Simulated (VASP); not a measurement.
Write the native input for VASP 6.6.1 that does the following.

```
Task                   : single point
Functional             : PBE
Potentials or basis    : VASP PAW PBE potentials, release 64 (Ti_sv, Ta_pv)
Cutoff                 : 500 eV
k mesh                 : 4 × 4 × 4
Occupations            : gaussian, width 0.2 eV
Spin                   : no spin polarisation
Dipole correction      : no
Further INCAR settings : ALGO = Normal; EDIFF = 1e-06; NBANDS = 54
```

The structure of Ta7Ti lies in POSCAR:

```
Ta7Ti
1.0
   -3.3067070929      3.3067070929      3.3067070929
    3.3067070929     -3.3067070929      3.3067070929
    3.3067070929      3.3067070929     -3.3067070929
Ti Ta
1 7
Direct
    0.0000000000      0.0000000000      0.0000000000
    0.0000000000      0.5000000000      0.5000000000
    0.5000000000      0.0000000000      0.5000000000
    0.5000000000      0.5000000000      0.0000000000
    0.4993757826      0.4993757826      0.4993757826
    0.0000000000      0.0000000000      0.5006242174
    0.0000000000      0.5006242174      0.0000000000
    0.5006242174      0.0000000000      0.0000000000
```

The cell was generated, and may not be a known phase.

One way to write it, as run:

INCAR

```
SYSTEM = Ta7Ti
PREC = Accurate
ENCUT = 500
EDIFF = 1E-6
ISMEAR = 0
SIGMA = 0.2
LREAL = .False.
LASPH = .True.
NELM = 120
ALGO = Normal
ISIF = 2
LWAVE = .False.
LCHARG = .False.
GGA = PE
NBANDS = 54
GGA_COMPAT = .False.
```

KPOINTS

```
regular mesh
0
Gamma
  4 4 4
  0 0 0
```

Potentials or basis: VASP PAW PBE potentials, release 64 (Ti_sv, Ta_pv).

Command:

```console
$ cat potpaw_PBE.64/Ti_sv/POTCAR potpaw_PBE.64/Ta_pv/POTCAR > POTCAR
$ mpirun -np 1 vasp_std > vasp.out
```

Results of the run:

```yaml
Pressure: -0.6 GPa
Largest_force: 0.042 eV/Å
Band_gap_on_the_k_mesh: zero (an odd number of electrons rules out a gap without spin polarisation)
```

Caveat: spin-orbit coupling is left out, which moves the levels of the heavy elements.

It took 2.4 min on 1 thread of Intel(R) Xeon(R) Processor (Emerald Rapids), with other jobs on the host, peak memory 0.27 GiB.
